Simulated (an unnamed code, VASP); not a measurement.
**TiAl3H in VASP and in the unnamed code**

```
CELL_PARAMETERS angstrom
5.01332 0.00000 0.00000
2.16500 4.52174 0.00000
0.00000 0.00000 22.06772
ATOMIC_POSITIONS crystal
Al 0.50000 0.00000 0.18126
Al 0.00000 0.50000 0.18126
Al 0.00000 0.00000 0.24180
Al 0.00000 0.50000 0.30612
Al 0.50000 0.00000 0.30612
Al 0.50000 0.50000 0.36559
Ti 0.50000 0.50000 0.24180
Ti 0.00000 0.00000 0.36244
H 0.00000 0.77709 0.44398
H 0.00000 0.22291 0.44398
```

Alike in both runs: task single point; functional LDA; k mesh 6 × 6 × 1; occupations gaussian, width 0.1 eV; no spin polarisation.

```csv
,VASP,unnamed code
version,VASP 6.6.1,unnamed code
potentials or method,"VASP PAW LDA potentials, release 64 (Al, Ti_sv, H)","scalar-relativistic, plane waves, PAW"
plane-wave cutoff (eV),520,420
valence electrons in the cell,44,44
```

|  | VASP | unnamed code | unnamed code less VASP |
| --- | --- | --- | --- |
| gap on the k mesh at the Fermi level (eV) | none | none | - |
| rms of the force components (eV/Å) | 0.673 | 0.674 | +0.0004 |

The unnamed code warns that its potentials were made for another functional, while VASP's fit it. LDA's correlation is that of Perdew and Zunger in VASP and of Perdew and Wang (1992) in the unnamed code. A gap of «none» marks a metal or a gap that the smearing closes.

Time and hardware:

|  | VASP | unnamed code |
| --- | --- | --- |
| wall time | not given | 35 s |
| run on | 1 core | 1 thread |
| processor | Intel Xeon 6975P-C (Granite Rapids) | Arm Neoverse V1 |
| launch command | `mpirun -np 1 vasp_std > vasp.out` | `dft run input.yaml --threads 1 --pin off --max-ram 3072MiB --backend cpu --events-out ev --progress --plain --runs-dir out` |

Each run was timed once on a host shared with other jobs, which can slow it. A time includes anything else that the run computed. The unnamed code was a development build.
